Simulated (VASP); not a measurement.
# Si (Fd-3m) in VASP: further runs, part 2 of 2

VASP 6.6.1. Earlier steps stand in the parts before.

### 4 Single point, PBE

This run uses another cell than the first one, of 20.46 Å³/atom.

File INCAR:

```
SYSTEM = Si
PREC = Accurate ; ENCUT = 520
EDIFF = 1E-6 ; ISMEAR = -1
SIGMA = 0.05 ; LREAL = .False.
LASPH = .True. ; NELM = 100
ALGO = Normal ; ISIF = 2
LWAVE = .False. ; LCHARG = .False.
GGA = PE ; NBANDS = 11
```

File KPOINTS:

```
regular mesh
0
Gamma
  13 13 13
  0 0 0
```

File POSCAR:

```
Si
1.0
    0.0000000000      2.7349159653      2.7349159653
    2.7349159653      0.0000000000      2.7349159653
    2.7349159653      2.7349159653      0.0000000000
Si
2
Direct
    0.0000000000      0.0000000000      0.0000000000
    0.2500000000      0.2500000000      0.2500000000
```

Potentials or basis: VASP PAW PBE potentials, release 64 (Si).

Run with:

```sh
$ cat potpaw_PBE.64/Si/POTCAR > POTCAR
$ mpirun -np 1 vasp_std > vasp.out
```

OUTCAR:

```text
SYSTEM = Si
   PREC = Accurate
   ENCUT = 520
   EDIFF = 1E-6
   ISMEAR = -1
   LREAL = .False.
   LASPH = .True.
   NELM = 100
   ISIF = 2
   GGA = PE

 ion  position               nearest neighbor table
   1  0.000  0.000  0.000-   2 2.37   2 2.37   2 2.37   2 2.37
   2  0.250  0.250  0.250-   1 2.37   1 2.37   1 2.37   1 2.37

  LATTYP: Found a face centered cubic cell.
 ALAT       =     5.4698319306

  Lattice vectors:

 A1 = (   0.0000000000,   2.7349159653,   2.7349159653)
 A2 = (   2.7349159653,   0.0000000000,   2.7349159653)
 A3 = (   2.7349159653,   2.7349159653,   0.0000000000)

Analysis of symmetry for initial positions (statically):
=====================================================================
 Subroutine PRICEL returns:
 Original cell was already a primitive cell.

 Routine SETGRP: Setting up the symmetry group for a
 face centered cubic supercell.

 Subroutine GETGRP returns: Found 48 space group operations
 (whereof 24 operations were pure point group operations)
 out of a pool of 48 trial point group operations.

The static configuration has the point symmetry T_d .
 The point group associated with its full space group is O_h .

Analysis of symmetry for dynamics (positions and initial velocities):
=====================================================================
 Subroutine PRICEL returns:
 Original cell was already a primitive cell.

 Routine SETGRP: Setting up the symmetry group for a
 face centered cubic supercell.

 Subroutine GETGRP returns: Found 48 space group operations
 (whereof 24 operations were pure point group operations)
 out of a pool of 48 trial point group operations.

The dynamic configuration has the point symmetry T_d .
 The point group associated with its full space group is O_h .

 Subroutine INISYM returns: Found 48 space group operations
 (whereof 24 operations are pure point group operations),
 and found     1 'primitive' translations

----------------------------------------------------------------------------------------

                                     Primitive cell

  volume of cell :      40.9131

  direct lattice vectors                    reciprocal lattice vectors
     0.000000000  2.734915965  2.734915965    -0.182820974  0.182820974  0.182820974
     2.734915965  0.000000000  2.734915965     0.182820974 -0.182820974  0.182820974
     2.734915965  2.734915965  0.000000000     0.182820974  0.182820974 -0.182820974

  length of vectors
     3.867755250  3.867755250  3.867755250     0.316655215  0.316655215  0.316655215

  position of ions in fractional coordinates (direct lattice)
     0.000000000  0.000000000  0.000000000
     0.250000000  0.250000000  0.250000000

  ion indices of the primitive-cell ions
   primitive index   ion index
                 1           1
                 2           2

----------------------------------------------------------------------------------------

 KPOINTS: regular mesh

Automatic generation of k-mesh.
 Grid dimensions read from file:
 generate k-points for:   13   13   13

 Generating k-lattice:

  Cartesian coordinates                     Fractional coordinates (reciprocal lattice)
    -0.014063152  0.014063152  0.014063152     0.076923077  0.000000000  0.000000000
     0.014063152 -0.014063152  0.014063152     0.000000000  0.076923077  0.000000000
     0.014063152  0.014063152 -0.014063152     0.000000000  0.000000000  0.076923077

  Length of vectors
     0.024358093  0.024358093  0.024358093

  Shift w.r.t. Gamma in fractional coordinates (k-lattice)
     0.000000000  0.000000000  0.000000000

 Subroutine IBZKPT returns following result:
 ===========================================

 Found     84 irreducible k-points:

 Following reciprocal coordinates:
            Coordinates               Weight
  0.000000  0.000000  0.000000      1.000000
  0.076923  0.000000  0.000000      8.000000
  0.153846  0.000000  0.000000      8.000000
  0.230769  0.000000  0.000000      8.000000
  0.307692  0.000000  0.000000      8.000000
  0.384615  0.000000  0.000000      8.000000
[... 16 lines left out ...]
  0.384615  0.153846  0.000000     24.000000
  0.461538  0.153846  0.000000     24.000000
 [... further k-points ...]
   k-points           NKPTS =     84   k-points in BZ     NKDIM =     84   number of bands    NBANDS=     11
   number of dos      NEDOS =    301   number of ions     NIONS =      2
   total plane-waves  NPLWV =  27000
   dimension x,y,z NGX =    30 NGY =   30 NGZ =   30
   dimension x,y,z NGXF=    60 NGYF=   60 NGZF=   60
   ions per type =               2
   NGX,Y,Z   is equivalent  to a cutoff of  12.89, 12.89, 12.89 a.u.
   NGXF,Y,Z  is equivalent  to a cutoff of  25.79, 25.79, 25.79 a.u.
 SYSTEM =  Si
   PREC   = accura    normal or accurate (medium, high low for compatibility)
   ISTART =      0    job   : 0-new  1-cont  2-samecut
   ICHARG =      2    charge: 1-file 2-atom 10-const
   ISPIN  =      1    spin polarized calculation?
   LNONCOLLINEAR =      F non collinear calculations
   LSORBIT =      F    spin-orbit coupling
   LASPH  =      T    aspherical Exc in radial PAW
   ENCUT  =  520.0 eV  38.22 Ry    6.18 a.u.   7.19  7.19  7.19*2*pi/ulx,y,z
   NELM   =    100;   NELMIN=  2; NELMDL= -5     # of ELM steps
   EDIFF  = 0.1E-05   stopping-criterion for ELM
   LREAL  =      F    real-space projection
[... 7 lines left out ...]
   TEBEG  =    0.0;   TEEND  =   0.0 temperature during run
   PSTRESS=    0.0 pullay stress
   NELECT =       8.0000    total number of electrons
   NUPDOWN=      -1.0000    fix difference up-down
   EMIN   =  10.00;   EMAX   =-10.00  energy-range for DOS
   EFERMI =   0.00;   METHOD = LEGACY
   ISMEAR =    -1;   SIGMA  =   0.05  broadening in eV -4-tet -1-fermi 0-gaus
   EFERMI_NEDOS =   21; number of points for ismear=-14 and -15
   IALGO  =     38    algorithm
   IMIX   =      4    mixing-type and parameters
     AMIX     =   0.40;   BMIX     =  1.00
     AMIX_MAG =   1.60;   BMIX_MAG =  1.00
  volume/ion in A,a.u.               =      20.46       138.05
  Fermi-wavevector in a.u.,A,eV,Ry     =   0.950205  1.795628 12.284569  0.902890
  Thomas-Fermi vector in A             =   2.078560
   LORBIT       =      0    0 simple, 1 ext, 2 COOP (PROOUT), +10 PAW based schemes
   GGA     = PE    functional components
   LHFCALC =     F    Hartree Fock is set to
   AEXX    =    0.0000 exact exchange contribution
   IVDW    =     0    specifies the selected vdW correction
   LEPSILON=     F    determine dielectric tensor
   LRPA    =     F    only Hartree local field effects (RPA)
 non-spin polarized calculation
  energy-cutoff  :      520.00
  volume of cell :       40.91
 maximum number of plane-waves:      1117
 NGX is ok and might be reduce to    30
   NGX = 15   NGY = 15   NGZ = 15

 number of electron       8.0000001 magnetization

 Free energy of the ion-electron system (eV)
  ---------------------------------------------------
  ext. energy  EPLUGINS =         0.00000000
  ---------------------------------------------------
  free energy    TOTEN  =       -10.84986087 eV

  energy without entropy =      -10.84984984  energy(sigma->0) =      -10.84985536

 E-fermi :   5.9112     XC(G=0):  -9.3253

 val. band max:        5.6095973069   @ k =   0.0000   0.0000   0.0000
 cond. band min:       6.2457429653   @ k =   0.3846   0.3846   0.0000
 fundamental gap:      0.6361456584
 Fermi energy:         5.9112379053

 k-point     1 :       0.0000    0.0000    0.0000
  band No.  band energies     occupation
      1      -6.2009      2.00000
      2       5.6096      1.99521
      3       5.6096      1.99521
      4       5.6096      1.99521
      5       8.1665      0.00000
      6       8.1665      0.00000
      7       8.1665      0.00000
      8       8.7365      0.00000
      9      13.3188      0.00000
     10      13.3188      0.00000
     11      13.4845      0.00000
[... 309 lines left out ...]
 k-point    24 :       0.4615    0.1538    0.0000
  band No.  band energies     occupation
      1      -4.0210      2.00000
      2      -0.6034      2.00000
      3       3.1563      2.00000
      4       3.8959      2.00000
      5       7.6911      0.00000
      6       9.5106      0.00000
      7      10.1631      0.00000
      8      11.6154      0.00000
      9      15.0332      0.00000
     10      16.3246      0.00000
     11      16.9934      0.00000

 [... further k-points ...]

------------------------ aborting loop because EDIFF is reached ----------------------------------------

  FORCE on cell =-STRESS in cart. coord.  units (eV):
  Direction    XX          YY          ZZ          XY          YZ          ZX
  --------------------------------------------------------------------------------------
  -------------------------------------------------------------------------------------
  Total       -0.0142473     -0.0142473     -0.0142473      0.0000000     -0.0000000     -0.0000000
  in kB       -0.5579337     -0.5579337     -0.5579337      0.0000000     -0.0000000     -0.0000000
  external PRESSURE =      -0.5579337 kB  Pullay stress =       0.0000000 kB

 VOLUME and BASIS-vectors are now :
 -----------------------------------------------------------------------------
  energy-cutoff  :      520.00
  volume of cell :       40.91
      direct lattice vectors                 reciprocal lattice vectors
     0.000000000  2.734915965  2.734915965    -0.182820974  0.182820974  0.182820974
     2.734915965  0.000000000  2.734915965     0.182820974 -0.182820974  0.182820974
     2.734915965  2.734915965  0.000000000     0.182820974  0.182820974 -0.182820974

 POSITION                                       TOTAL-FORCE (eV/Angst)
 -----------------------------------------------------------------------------------
      0.00000      0.00000      0.00000        -0.000000     -0.000000     -0.000000
      1.36746      1.36746      1.36746         0.000000      0.000000      0.000000
 -----------------------------------------------------------------------------------
    total drift:                               -0.000000     -0.000000     -0.000000

  FREE ENERGIE OF THE ION-ELECTRON SYSTEM (eV)
  ---------------------------------------------------
  free  energy   TOTEN  =       -10.8498608680 eV

  energy  without entropy=      -10.8498498428  energy(sigma->0) =      -10.84985536
```

stdout:

```text
POSCAR found type information on POSCAR Si
 POSCAR found :  1 types and       2 ions
 scaLAPACK will be used
 LDA part: xc-table for (Slater+PW92), standard interpolation
 POSCAR, INCAR and KPOINTS ok, starting setup
 FFT: planning ... GRIDC
 FFT: planning ... GRID_SOFT
 FFT: planning ... GRID
 WAVECAR not read
 entering main loop
```

Wall time 22 s (1 thread of Intel Xeon Platinum 8488C (Sapphire Rapids), shared host); peak memory 0.17 GiB.

What came out:

```
Free energy            : -10.8499 eV
Pressure               : -0.1 GPa
Band gap on the k mesh : 0.64 eV (least direct gap 2.56 eV)
```

Caveat: an odd mesh through Γ misses points on the zone boundary, where band edges can lie.

### 5 Single point, PBE (20.97 Å³/atom)

This run uses another cell than the first one, of 20.97 Å³/atom.

File INCAR:

```
SYSTEM = Si
  ALGO = Normal
  EDIFF = 1E-6
  ENCUT = 520
  GGA = PE
  ISIF = 2
  ISMEAR = -1
  LASPH = .True.
  LCHARG = .False.
  LREAL = .False.
  LWAVE = .False.
  NBANDS = 11
  NELM = 80
  PREC = Accurate
  SIGMA = 0.05
```

File KPOINTS:

```
k-points
0
Gamma
  13 13 13
  0 0 0
```

File POSCAR:

```
Si
1.0
    0.0000000000      2.7575196016      2.7575196016
    2.7575196016      0.0000000000      2.7575196016
    2.7575196016      2.7575196016      0.0000000000
Si
2
Direct
    0.0000000000      0.0000000000      0.0000000000
    0.2500000000      0.2500000000      0.2500000000
```

Run with:

```sh
$ cat potpaw_PBE.64/Si/POTCAR > POTCAR
$ mpirun -np 1 vasp_std > vasp.out
```

It took 19 s on 1 thread of Intel Xeon Platinum 8488C (Sapphire Rapids), shared host; peak memory 0.17 GiB.

It converged, with:

```
Free energy            : -10.8428 eV
Pressure               : -2.1 GPa
Band gap on the k mesh : 0.68 eV (least direct gap 2.54 eV)
```

Levels at points of the mesh, in eV from the valence-band top:
| k point | band 1 | band 2 | band 3 | band 4 | band 5 | band 6 | band 7 | band 8 | band 9 |
| --- | --- | --- | --- | --- | --- | --- | --- | --- | --- |
| (0.00, 0.00, 0.00) | -11.65 | 0.00 | 0.00 | 0.00 | 2.55 | 2.55 | 2.55 | 2.85 | 7.70 |

Caveat: an odd mesh through Γ misses points on the zone boundary, where band edges can lie.

### 6 The runs side by side

```csv
cell,gap on the mesh (eV),pressure (GPa)
"a = 3.802 Å, angles 60.0°, 2 atoms",0.55,5.0
"a = 3.835 Å, angles 60.0°, 2 atoms",0.59,2.3
"a = 3.868 Å, angles 60.0°, 2 atoms",0.64,-0.1
"a = 3.900 Å, angles 60.0°, 2 atoms",0.68,-2.1
```

Alike in all rows: task single point; level PBE; potentials or basis VASP PAW PBE potentials, release 64 (Si); no spin polarisation; k mesh 13 × 13 × 13; cutoff (eV) 520; smearing fermi-dirac 0.05 eV.

Caveats: an odd mesh through Γ misses points on the zone boundary, where band edges can lie; the cell stands under pressure (at least some runs).

Total energies depend on the potentials used, so only differences within one code and one set of settings carry meaning.
